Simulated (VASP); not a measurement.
# Ge (Fm-3m) in VASP: notebook

The runs below take Ge through single point, relaxation of cell and atoms, with PBE.

Program: VASP 6.6.1. These are calculated values, not measurements. Logs are shortened: lines on timing, memory, paths and dates and some standing lists are left out, and cuts for length are marked.

## (1) The cell of the first run

It takes space group Fm-3m (No. 225, cubic). The conventional cell has a = 4.279 Å, b = 4.279 Å, c = 4.279 Å, α = 90.00°, β = 90.00°, γ = 90.00°. Within 4.0 Å of Ge (site symmetry m-3m) lie 12 Ge at 3.03 Å.

## (2) Single point, PBE

The input, INCAR:

```
SYSTEM = Ge
PREC = Accurate
ENCUT = 520
EDIFF = 1E-6
ISMEAR = -1
SIGMA = 0.08
LREAL = .False.
LASPH = .True.
NELM = 60
ALGO = Normal
ISIF = 2
LWAVE = .False.
LCHARG = .False.
GGA = PE
NBANDS = 13
```

The input, KPOINTS:

```
Automatic mesh
0
Gamma
  16 16 16
  0 0 0
```

The input, POSCAR:

```
Ge
1.0
    0.0000000000      2.1393227805      2.1393227805
    2.1393227805      0.0000000000      2.1393227805
    2.1393227805      2.1393227805      0.0000000000
Ge
1
Direct
    0.0000000000      0.0000000000      0.0000000000
```

Potentials or basis: VASP PAW PBE potentials, release 64 (Ge_d).

Run with:

```bash
$ cat potpaw_PBE.64/Ge_d/POTCAR > POTCAR
$ mpirun -np 1 vasp_std > vasp.out
```

OUTCAR:

```text
SYSTEM = Ge
   PREC = Accurate
   ENCUT = 520
   EDIFF = 1E-6
   ISMEAR = -1
   LREAL = .False.
   LASPH = .True.
   NELM = 60
   ISIF = 2
   GGA = PE

 ion  position               nearest neighbor table
   1  0.000  0.000  0.000-

  LATTYP: Found a face centered cubic cell.
 ALAT       =     4.2786455610

  Lattice vectors:

 A1 = (   0.0000000000,   2.1393227805,   2.1393227805)
 A2 = (   2.1393227805,   0.0000000000,   2.1393227805)
 A3 = (   2.1393227805,   2.1393227805,   0.0000000000)

Analysis of symmetry for initial positions (statically):
=====================================================================
 Subroutine PRICEL returns:
 Original cell was already a primitive cell.

 Routine SETGRP: Setting up the symmetry group for a
 face centered cubic supercell.

 Subroutine GETGRP returns: Found 48 space group operations
 (whereof 48 operations were pure point group operations)
 out of a pool of 48 trial point group operations.

The static configuration has the point symmetry O_h .

Analysis of symmetry for dynamics (positions and initial velocities):
=====================================================================
 Subroutine PRICEL returns:
 Original cell was already a primitive cell.

 Routine SETGRP: Setting up the symmetry group for a
 face centered cubic supercell.

 Subroutine GETGRP returns: Found 48 space group operations
 (whereof 48 operations were pure point group operations)
 out of a pool of 48 trial point group operations.

The dynamic configuration has the point symmetry O_h .

 Subroutine INISYM returns: Found 48 space group operations
 (whereof 48 operations are pure point group operations),
 and found     1 'primitive' translations

----------------------------------------------------------------------------------------

                                     Primitive cell

  volume of cell :      19.5821

  direct lattice vectors                    reciprocal lattice vectors
     0.000000000  2.139322781  2.139322781    -0.233718822  0.233718822  0.233718822
     2.139322781  0.000000000  2.139322781     0.233718822 -0.233718822  0.233718822
     2.139322781  2.139322781  0.000000000     0.233718822  0.233718822 -0.233718822

  length of vectors
     3.025459290  3.025459290  3.025459290     0.404812874  0.404812874  0.404812874

  position of ions in fractional coordinates (direct lattice)
[... 75 lines left out ...]
   ENCUT  =  520.0 eV  38.22 Ry    6.18 a.u.   5.63  5.63  5.63*2*pi/ulx,y,z
   NELM   =     60;   NELMIN=  2; NELMDL= -5     # of ELM steps
   EDIFF  = 0.1E-05   stopping-criterion for ELM
   LREAL  =      F    real-space projection
[... 7 lines left out ...]
   TEBEG  =    0.0;   TEEND  =   0.0 temperature during run
   PSTRESS=    0.0 pullay stress
   NELECT =      14.0000    total number of electrons
   NUPDOWN=      -1.0000    fix difference up-down
   EMIN   =  10.00;   EMAX   =-10.00  energy-range for DOS
   EFERMI =   0.00;   METHOD = LEGACY
   ISMEAR =    -1;   SIGMA  =   0.08  broadening in eV -4-tet -1-fermi 0-gaus
   EFERMI_NEDOS =   21; number of points for ismear=-14 and -15
   IALGO  =     38    algorithm
   IMIX   =      4    mixing-type and parameters
     AMIX     =   0.40;   BMIX     =  1.00
     AMIX_MAG =   1.60;   BMIX_MAG =  1.00
  volume/ion in A,a.u.               =      19.58       132.15
  Fermi-wavevector in a.u.,A,eV,Ry     =   1.463854  2.766284 29.155510  2.142870
  Thomas-Fermi vector in A             =   2.579900
   LORBIT       =      0    0 simple, 1 ext, 2 COOP (PROOUT), +10 PAW based schemes
   GGA     = PE    functional components
   LHFCALC =     F    Hartree Fock is set to
   AEXX    =    0.0000 exact exchange contribution
   IVDW    =     0    specifies the selected vdW correction
   LEPSILON=     F    determine dielectric tensor
   LRPA    =     F    only Hartree local field effects (RPA)
 non-spin polarized calculation
  energy-cutoff  :      520.00
  volume of cell :       19.58
 maximum number of plane-waves:       544
   NGX = 11   NGY = 11   NGZ = 11

 number of electron      14.0000013 magnetization

 Free energy of the ion-electron system (eV)
  ---------------------------------------------------
  ext. energy  EPLUGINS =         0.00000000
  ---------------------------------------------------
  free energy    TOTEN  =        -4.19266550 eV

  energy without entropy =       -4.18188584  energy(sigma->0) =       -4.18727567

 E-fermi :   6.4932     XC(G=0): -11.1117

 val. band max:        6.4914822080   @ k =  -0.2500   0.2500   0.0000
 cond. band min:       6.5081429874   @ k =  -0.4375   0.3125   0.0625
 fundamental gap:      0.0166607794
 Fermi energy:         6.4931992241

 k-point     1 :       0.0000    0.0000    0.0000
  band No.  band energies     occupation
      1     -18.3113      2.00000
      2     -18.3113      2.00000
      3     -18.3113      2.00000
      4     -18.2675      2.00000
      5     -18.2675      2.00000
      6      -6.4622      2.00000
      7      15.0437      0.00000
      8      15.0437      0.00000
      9      15.0437      0.00000
     10      20.2385      0.00000
     11      20.2385      0.00000
     12      20.2385      0.00000
     13      21.3350      0.00000
[... 354 lines left out ...]
  band No.  band energies     occupation
      1     -18.3119      2.00000
      2     -18.3072      2.00000
      3     -18.3051      2.00000
      4     -18.2695      2.00000
      5     -18.2658      2.00000
      6      -6.2100      2.00000
      7      13.2848      0.00000
      8      13.8300      0.00000
      9      15.0767      0.00000
     10      19.2625      0.00000
     11      20.4695      0.00000
     12      21.1805      0.00000
     13      23.4315      0.00000

 [... further k-points ...]

------------------------ aborting loop because EDIFF is reached ----------------------------------------

  FORCE on cell =-STRESS in cart. coord.  units (eV):
  Direction    XX          YY          ZZ          XY          YZ          ZX
  --------------------------------------------------------------------------------------
  -------------------------------------------------------------------------------------
  Total       -0.0156433     -0.0156433     -0.0156433      0.0000000     -0.0000000      0.0000000
  in kB       -1.2799156     -1.2799156     -1.2799156      0.0000000     -0.0000000      0.0000000
  external PRESSURE =      -1.2799156 kB  Pullay stress =       0.0000000 kB

 VOLUME and BASIS-vectors are now :
 -----------------------------------------------------------------------------
  energy-cutoff  :      520.00
  volume of cell :       19.58
      direct lattice vectors                 reciprocal lattice vectors
     0.000000000  2.139322781  2.139322781    -0.233718822  0.233718822  0.233718822
     2.139322781  0.000000000  2.139322781     0.233718822 -0.233718822  0.233718822
     2.139322781  2.139322781  0.000000000     0.233718822  0.233718822 -0.233718822

 POSITION                                       TOTAL-FORCE (eV/Angst)
 -----------------------------------------------------------------------------------
      0.00000      0.00000      0.00000         0.000000      0.000000      0.000000
 -----------------------------------------------------------------------------------
    total drift:                               -0.000000      0.000000      0.000000

  FREE ENERGIE OF THE ION-ELECTRON SYSTEM (eV)
  ---------------------------------------------------
  free  energy   TOTEN  =        -4.1926655021 eV

  energy  without entropy=       -4.1818858409  energy(sigma->0) =       -4.18727567
```

OSZICAR:

```text
N       E                     dE             d eps       ncg     rms          rms(c)
DAV:   1     0.627752956216E+02    0.62775E+02   -0.70756E+03  4123   0.293E+03
DAV:   2     0.149503344987E+01   -0.61280E+02   -0.58744E+02  3975   0.421E+02
DAV:   3    -0.412634330137E+01   -0.56214E+01   -0.55940E+01  4355   0.718E+01
DAV:   4    -0.420372879066E+01   -0.77385E-01   -0.77373E-01  4400   0.914E+00
DAV:   5    -0.420449767239E+01   -0.76888E-03   -0.76888E-03  4465   0.995E-01    0.103E+00
DAV:   6    -0.419628543431E+01    0.82122E-02   -0.56895E-03  4810   0.157E+00    0.571E-01
DAV:   7    -0.419278581874E+01    0.34996E-02   -0.41054E-03  4755   0.997E-01    0.531E-02
DAV:   8    -0.419265962087E+01    0.12620E-03   -0.36423E-04  4575   0.442E-01    0.219E-02
DAV:   9    -0.419266518669E+01   -0.55658E-05   -0.54345E-06  4540   0.273E-02    0.474E-03
DAV:  10    -0.419266550212E+01   -0.31543E-06   -0.20943E-07  3080   0.956E-03
   1 F= -.41926655E+01 E0= -.41872757E+01  d E =-.107797E-01
```

Wall time 8.4 s (1 thread of Intel Xeon 6975P-C (Granite Rapids), shared host); peak memory 0.15 GiB.

Results:

```yaml
Free_energy: -4.1927 eV
Pressure: -0.1 GPa
Band_gap_on_the_k_mesh: zero (band 7 reaches 15.04 eV, above the bottom of band 8 at 4.14 eV)
```

Levels at points of the mesh, in eV from the Fermi level:
```tsv
k point	band 5	band 6	band 7	band 8	band 9	band 10
(0.00, 0.00, 0.00)	-24.76	-12.96	8.55	8.55	8.55	13.75
(0.50, 0.00, 0.00)	-24.72	-7.90	-5.40	6.57	6.57	11.72
(0.50, 0.50, 0.00)	-24.71	-5.70	-4.19	2.50	2.50	6.23
```

## (3) Single point, PBE (volume scaled by 1.03)

The input, INCAR:

```
SYSTEM = Ge
  PREC = Accurate
  ENCUT = 520
  EDIFF = 1E-6
  ISMEAR = -1
  SIGMA = 0.08
  LREAL = .FALSE.
  LASPH = .TRUE.
  NELM = 80
  ALGO = Normal
  ISIF = 2
  LWAVE = .FALSE.
  LCHARG = .FALSE.
  GGA = PE
  NBANDS = 13
```

The input, KPOINTS:

```
regular mesh
0
G
  16 16 16
  0 0 0
```

The input, POSCAR:

```
Ge
1.0
    0.0000000000      2.1605055718      2.1605055718
    2.1605055718      0.0000000000      2.1605055718
    2.1605055718      2.1605055718      0.0000000000
Ge
1
Direct
    0.0000000000      0.0000000000      0.0000000000
```

Potentials or basis: VASP PAW PBE potentials, release 64 (Ge_d).

Run with:

```bash
$ cat potpaw_PBE.64/Ge_d/POTCAR > POTCAR
$ mpirun -np 1 vasp_std > vasp.out
```

It took 8.2 s on 1 thread of Intel Xeon 6975P-C (Granite Rapids), shared host; peak memory 0.16 GiB.

It converged, with:

- Free energy: -4.1894 eV
- Pressure: -1.9 GPa
- Band gap on the k mesh: zero (band 7 reaches 14.46 eV, above the bottom of band 8 at 3.90 eV)

Levels at points of the mesh, in eV from the Fermi level:
```
           k point  band 4  band 5  band 6  band 7  band 8  band 9  band 10  band 11
(0.00, 0.00, 0.00)  -24.76  -24.76  -12.72    8.28    8.28    8.28    13.56    13.56
(0.50, 0.00, 0.00)  -24.72  -24.72   -7.85   -5.23    6.36    6.36    11.43    12.31
(0.50, 0.50, 0.00)  -24.71  -24.71   -5.73   -4.05    2.45    2.45     6.13     6.56
```

## (4) Single point, PBE (volume scaled by 1.06)

The input, INCAR:

```
PREC = Accurate
ENCUT = 520
EDIFF = 1E-7
ISMEAR = -1
SIGMA = 0.08
LREAL = F
LASPH = T
NELM = 80
ALGO = Normal
ISIF = 2
LWAVE = F
LCHARG = F
GGA = PE
NBANDS = 13
```

The input, KPOINTS:

```
regular mesh
0
Gamma
  16 16 16
```

The input, POSCAR:

```
Ge
1.0
    0.0000000000      2.1812809383      2.1812809383
    2.1812809383      0.0000000000      2.1812809383
    2.1812809383      2.1812809383      0.0000000000
Ge
1
Direct
    0.0000000000      0.0000000000      0.0000000000
```

Run with:

```bash
$ cat potpaw_PBE.64/Ge_d/POTCAR > POTCAR
$ mpirun -np 1 vasp_std > vasp.out
```

It took 9.5 s on 1 thread of Intel Xeon 6975P-C (Granite Rapids), shared host; peak memory 0.16 GiB.

It converged, with:

- Free energy: -4.1801 eV
- Pressure: -3.3 GPa
- Band gap on the k mesh: zero (band 7 reaches 13.91 eV, above the bottom of band 8 at 3.68 eV)

Levels at points of the mesh, in eV from the Fermi level:
```
           k point  band 4  band 5  band 6  band 7  band 8  band 9  band 10  band 11
(0.00, 0.00, 0.00)  -24.76  -24.76  -12.49    8.02    8.02    8.02    13.38    13.38
(0.50, 0.00, 0.00)  -24.72  -24.72   -7.80   -5.06    6.18    6.18    11.16    12.17
(0.50, 0.50, 0.00)  -24.71  -24.71   -5.77   -3.92    2.40    2.40     6.05     6.54
```

(Part 1 of 2 ends here.)
